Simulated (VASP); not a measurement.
Here is a VASP 6.6.1 calculation.

Contents of INCAR:

```
ALGO = Normal
EDIFF = 1E-7
EDIFFG = -0.01
ENCUT = 500
GGA = PE
GGA_COMPAT = False
IBRION = 2
ISIF = 3
ISMEAR = 0
LASPH = True
LCHARG = False
LMAXMIX = 6
LREAL = False
LWAVE = False
NELM = 200
NELMIN = 4
NSW = 100
PREC = Accurate
SIGMA = 0.1
```

Contents of KPOINTS:

```
k-points
0
Gamma
  8 8 8
```

The input POSCAR:

```
Ho4S
1.0
   -2.6568849855      2.6568849855      5.0519851971
    2.6568849855     -2.6568849855      5.0519851971
    2.6568849855      2.6568849855     -5.0519851971
Ho S
4 1
Direct
    0.2597612951      0.2597612951      0.0000000000
    0.7402387049      0.7402387049      0.0000000000
    0.5000000000      0.0000000000      0.5000000000
    0.0000000000      0.5000000000      0.5000000000
    0.0000000000      0.0000000000      0.0000000000
```

Potentials or basis: VASP PAW PBE potentials, release 64 (Ho_3, S), 4f in core.

Command:

```console
$ cat potpaw_PBE.64/Ho_3/POTCAR potpaw_PBE.64/S/POTCAR > POTCAR
$ mpirun -np 1 vasp_std > vasp.out
```

(1) Predict the band gap on the k mesh.

(2) Estimate the relaxed volume.

(3) What does it give for the relaxed cell?

Results:

(1) zero (bands 21 and 22 overlap by 0.79 eV).

(2) 28.87 Å³/atom.

(3) a = 6.342 Å, b = 6.342 Å, c = 6.342 Å, α = 130.44°, β = 130.44°, γ = 72.71°.

Caveat: spin-orbit coupling is left out, which moves the levels of the heavy elements; the 4f electrons are frozen in the core, so they carry no moment and show no levels; the run has no spin polarisation.

Time and hardware: the PBE cell relaxation behind this (5 atoms in its input) took 16 min on one MPI rank of Intel Xeon Platinum 8488C (Sapphire Rapids). The host was shared, so the time is rough.
